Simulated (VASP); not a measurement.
# ScSb2P3 (P6/mmm) in VASP: single point with PBE

Aim: the single point of ScSb2P3 with PBE.

All numbers are computed with VASP 6.6.1; they aren't measurements. Logs are shortened: lines on timing, memory, paths and dates and some standing lists are left out, and cuts for length are marked.

### Step 1. The cell of the first run

It takes space group P6/mmm (No. 191, hexagonal). Conventional cell: a = 5.433 Å, b = 5.433 Å, c = 6.405 Å, α = 90.00°, β = 90.00°, γ = 120.00°. Sc (site symmetry 6/mmm) has 8 P at 3.14 to 3.20 Å within 4.1 Å. Sb (site symmetry -6m2) has 3 Sb at 3.14 Å and 5 P at 3.14 to 3.20 Å within 4.1 Å. Within 4.1 Å of P (site symmetry -6m2) lie 3 P at 3.14 Å and 3 Sc at 3.14 Å and 2 Sb at 3.20 Å. P (site symmetry 6/mmm) has 6 Sb at 3.14 Å and 2 Sc at 3.20 Å within 4.1 Å.

The cell was generated, and may not be a known phase.

### Step 2. Single point, PBE

Contents of INCAR:

```
ALGO = Normal
EDIFF = 1E-6
ENCUT = 520
GGA = PE
ISIF = 2
ISMEAR = 0
LASPH = T
LCHARG = F
LREAL = F
LWAVE = F
NBANDS = 27
NELM = 100
PREC = Accurate
SIGMA = 0.1
```

Contents of KPOINTS:

```
k-points
0
Gamma
  6 6 4
```

Contents of POSCAR:

```
ScSb2P3
1.0
    5.4333929500      0.0000000000      0.0000000000
   -2.7166964700      4.7054563200      0.0000000000
    0.0000000000      0.0000000000      6.4051615400
Sc Sb P
1 2 3
Direct
    0.0000000000      0.0000000000      0.5000000000
    0.3333333300      0.6666666700      0.0000000000
    0.6666666700      0.3333333300      0.0000000000
    0.3333333300      0.6666666700      0.5000000000
    0.6666666700      0.3333333300      0.5000000000
    0.0000000000      0.0000000000      0.0000000000
```

Potentials or basis: VASP PAW PBE potentials, release 64 (Sc_sv, Sb, P).

Started as:

```
> cat potpaw_PBE.64/Sc_sv/POTCAR potpaw_PBE.64/Sb/POTCAR potpaw_PBE.64/P/POTCAR > POTCAR
> mpirun -np 1 vasp_std > vasp.out
```

OUTCAR:

```text
EDIFF = 1E-6
   ENCUT = 520
   GGA = PE
   ISIF = 2
   ISMEAR = 0
   LASPH = T
   LREAL = F
   NELM = 100
   PREC = Accurate

 ion  position               nearest neighbor table
   1  0.000  0.000  0.500-   4 3.14   5 3.14   4 3.14   5 3.14   5 3.14   4 3.14
   2  0.333  0.667  0.000-   3 3.14   6 3.14   3 3.14   6 3.14   6 3.14   3 3.14   4 3.20   4 3.20

   3  0.667  0.333  0.000-   2 3.14   6 3.14   2 3.14   6 3.14   6 3.14   2 3.14   5 3.20   5 3.20

   4  0.333  0.667  0.500-   1 3.14   1 3.14   1 3.14   2 3.20   2 3.20
   5  0.667  0.333  0.500-   1 3.14   1 3.14   1 3.14   3 3.20   3 3.20
   6  0.000  0.000  0.000-   2 3.14   3 3.14   2 3.14   3 3.14   3 3.14   2 3.14

  LATTYP: Found a hexagonal cell.
 ALAT       =     5.4333929500
 C/A-ratio  =     1.1788511523

  Lattice vectors:

 A1 = (   5.4333929500,   0.0000000000,   0.0000000000)
 A2 = (  -2.7166964700,   4.7054563200,   0.0000000000)
 A3 = (   0.0000000000,   0.0000000000,   6.4051615400)

Analysis of symmetry for initial positions (statically):
=====================================================================
 Subroutine PRICEL returns:
 Original cell was already a primitive cell.

 Routine SETGRP: Setting up the symmetry group for a
 hexagonal supercell.

 Subroutine GETGRP returns: Found 24 space group operations
 (whereof 24 operations were pure point group operations)
 out of a pool of 24 trial point group operations.

The static configuration has the point symmetry D_6h.

Analysis of symmetry for dynamics (positions and initial velocities):
=====================================================================
 Subroutine PRICEL returns:
 Original cell was already a primitive cell.

 Routine SETGRP: Setting up the symmetry group for a
 hexagonal supercell.

 Subroutine GETGRP returns: Found 24 space group operations
 (whereof 24 operations were pure point group operations)
 out of a pool of 24 trial point group operations.

The dynamic configuration has the point symmetry D_6h.

 Subroutine INISYM returns: Found 24 space group operations
 (whereof 24 operations are pure point group operations),
 and found     1 'primitive' translations

----------------------------------------------------------------------------------------

                                     Primitive cell

  volume of cell :     163.7582
[... 93 lines left out ...]
   EDIFF  = 0.1E-05   stopping-criterion for ELM
   LREAL  =      F    real-space projection
   EDIFFG = 0.1E-04   stopping-criterion for IOM
   NSW    =      0    number of steps for IOM
   IBRION =     -1    ionic relax: 0-MD 1-quasi-New 2-CG
   NFREE  =      0    steps in history (QN), initial steepest desc. (CG)
   ISIF   =      2    stress and relaxation
   ISYM   =      2    0-nonsym 1-usesym 2-fastsym
   POTIM  = 0.5000    time-step for ionic-motion
   TEBEG  =    0.0;   TEEND  =   0.0 temperature during run
   PSTRESS=    0.0 pullay stress
   NELECT =      36.0000    total number of electrons
   NUPDOWN=      -1.0000    fix difference up-down
   EMIN   =  10.00;   EMAX   =-10.00  energy-range for DOS
   EFERMI =   0.00;   METHOD = LEGACY
   ISMEAR =     0;   SIGMA  =   0.10  broadening in eV -4-tet -1-fermi 0-gaus
   EFERMI_NEDOS =   21; number of points for ismear=-14 and -15
   IALGO  =     38    algorithm
   IMIX   =      4    mixing-type and parameters
     AMIX     =   0.40;   BMIX     =  1.00
     AMIX_MAG =   1.60;   BMIX_MAG =  1.00
  volume/ion in A,a.u.               =      27.29       184.18
  Fermi-wavevector in a.u.,A,eV,Ry     =   0.988040  1.867126 13.282330  0.976224
  Thomas-Fermi vector in A             =   2.119538
   LORBIT       =      0    0 simple, 1 ext, 2 COOP (PROOUT), +10 PAW based schemes
   GGA     = PE    functional components
   LHFCALC =     F    Hartree Fock is set to
   AEXX    =    0.0000 exact exchange contribution
   IVDW    =     0    specifies the selected vdW correction
   LEPSILON=     F    determine dielectric tensor
   LRPA    =     F    only Hartree local field effects (RPA)
 non-spin polarized calculation
 Gauss-broadening in eV      SIGMA  =   0.10
  energy-cutoff  :      520.00
  volume of cell :      163.76
 maximum number of plane-waves:      4446
   NGX = 21   NGY = 21   NGZ = 23

 number of electron      36.0000001 magnetization

 Free energy of the ion-electron system (eV)
  ---------------------------------------------------
  ext. energy  EPLUGINS =         0.00000000
  ---------------------------------------------------
  free energy    TOTEN  =       -28.77159890 eV

  energy without entropy =      -28.72658582  energy(sigma->0) =      -28.74909236

 E-fermi :   4.6051     XC(G=0):  -9.2772

 val. band max:        4.6046798742   @ k =   0.5000   0.0000   0.2500
 cond. band min:       4.6073433926   @ k =   0.3333   0.1667   0.5000
 fundamental gap:      0.0026635184
 Fermi energy:         4.6050933990

 k-point     1 :       0.0000    0.0000    0.0000
  band No.  band energies     occupation
      1     -46.0659      2.00000
      2     -24.7409      2.00000
      3     -24.5551      2.00000
      4     -24.5551      2.00000
      5      -7.2292      2.00000
      6      -5.2583      2.00000
[... 619 lines left out ...]
     26       7.0194      0.00000
     27       7.3481      0.00000

------------------------ aborting loop because EDIFF is reached ----------------------------------------

  FORCE on cell =-STRESS in cart. coord.  units (eV):
  Direction    XX          YY          ZZ          XY          YZ          ZX
  --------------------------------------------------------------------------------------
  -------------------------------------------------------------------------------------
  Total       -9.6779628     -9.6779627    -14.9204103     -0.0000000      0.0000000      0.0000000
  in kB      -94.6872667    -94.6872666   -145.9783326     -0.0000001      0.0000000      0.0000000
  external PRESSURE =    -111.7842887 kB  Pullay stress =       0.0000000 kB

 VOLUME and BASIS-vectors are now :
 -----------------------------------------------------------------------------
  energy-cutoff  :      520.00
  volume of cell :      163.76
      direct lattice vectors                 reciprocal lattice vectors
     5.433392950  0.000000000  0.000000000     0.184047060  0.106259620  0.000000000
    -2.716696470  4.705456320  0.000000000     0.000000000  0.212519240  0.000000000
     0.000000000  0.000000000  6.405161540     0.000000000  0.000000000  0.156124087

 POSITION                                       TOTAL-FORCE (eV/Angst)
 -----------------------------------------------------------------------------------
      0.00000      0.00000      3.20258         0.000000     -0.000000     -0.000000
     -0.00000      3.13697      0.00000         0.000000     -0.000000     -0.000000
      2.71670      1.56849      0.00000        -0.000000      0.000000      0.000000
     -0.00000      3.13697      3.20258        -0.000000     -0.000000     -0.000000
      2.71670      1.56849      3.20258        -0.000000     -0.000000     -0.000000
      0.00000      0.00000      0.00000         0.000000     -0.000000     -0.000000
 -----------------------------------------------------------------------------------
    total drift:                                0.000000     -0.000000      0.000000

  FREE ENERGIE OF THE ION-ELECTRON SYSTEM (eV)
  ---------------------------------------------------
  free  energy   TOTEN  =       -28.7715989011 eV

  energy  without entropy=      -28.7265858191  energy(sigma->0) =      -28.74909236
```

OSZICAR:

```text
N       E                     dE             d eps       ncg     rms          rms(c)
DAV:   1     0.278808278522E+03    0.27881E+03   -0.14226E+04  1166   0.112E+03
DAV:   2    -0.102738935314E+01   -0.27984E+03   -0.27178E+03  1142   0.305E+02
DAV:   3    -0.301679095178E+02   -0.29141E+02   -0.27827E+02  1673   0.873E+01
DAV:   4    -0.317791508144E+02   -0.16112E+01   -0.15821E+01  1652   0.221E+01
DAV:   5    -0.318366342242E+02   -0.57483E-01   -0.57389E-01  1732   0.424E+00    0.789E+00
DAV:   6    -0.288932866141E+02    0.29433E+01   -0.13364E+01  1836   0.189E+01    0.379E+00
DAV:   7    -0.289257280705E+02   -0.32441E-01   -0.34167E+00  1661   0.555E+00    0.276E+00
DAV:   8    -0.287912058627E+02    0.13452E+00   -0.84000E-01  1697   0.363E+00    0.155E+00
DAV:   9    -0.287813147873E+02    0.98911E-02   -0.22112E-01  1731   0.285E+00    0.814E-01
DAV:  10    -0.287714841851E+02    0.98306E-02   -0.64796E-02  1737   0.163E+00    0.267E-01
DAV:  11    -0.287722000075E+02   -0.71582E-03   -0.99307E-03  1707   0.514E-01    0.266E-01
DAV:  12    -0.287724768120E+02   -0.27680E-03   -0.15222E-02  1728   0.702E-01    0.188E-01
DAV:  13    -0.287716081728E+02    0.86864E-03   -0.33779E-03  1722   0.298E-01    0.279E-02
DAV:  14    -0.287716142052E+02   -0.60324E-05   -0.23956E-04  1769   0.110E-01    0.285E-02
DAV:  15    -0.287716119550E+02    0.22502E-05   -0.10114E-05  1739   0.213E-02    0.233E-02
DAV:  16    -0.287716037350E+02    0.82200E-05   -0.99635E-05  1774   0.479E-02    0.134E-02
DAV:  17    -0.287715988379E+02    0.48971E-05   -0.18993E-05  1670   0.216E-02    0.141E-03
DAV:  18    -0.287715989011E+02   -0.63168E-07   -0.49905E-07   730   0.432E-03
   1 F= -.28771599E+02 E0= -.28749092E+02  d E =-.450131E-01
```

stdout:

```text
POSCAR found type information on POSCAR ScSbP
 POSCAR found :  3 types and       6 ions
 scaLAPACK will be used
 LDA part: xc-table for (Slater+PW92), standard interpolation
 POSCAR, INCAR and KPOINTS ok, starting setup
 FFT: planning ... GRIDC
 FFT: planning ... GRID_SOFT
 FFT: planning ... GRID
 WAVECAR not read
 entering main loop
```

Run time: 96 s. Hardware: 1 thread of Intel Xeon Platinum 8259CL at 2.50GHz (Skylake/Cascade Lake), shared host; peak memory 0.31 GiB.

What came out:

* Free energy: -28.7716 eV
* Pressure: -11.2 GPa
* Band gap on the k mesh: zero (bands 18 and 19 overlap by 0.50 eV)

Caveat: the stress differs along the axes, from -15 to -9 GPa; semilocal functionals underestimate gaps, and a narrow one can read as zero; spin-orbit coupling is left out, which moves the levels of the heavy elements.
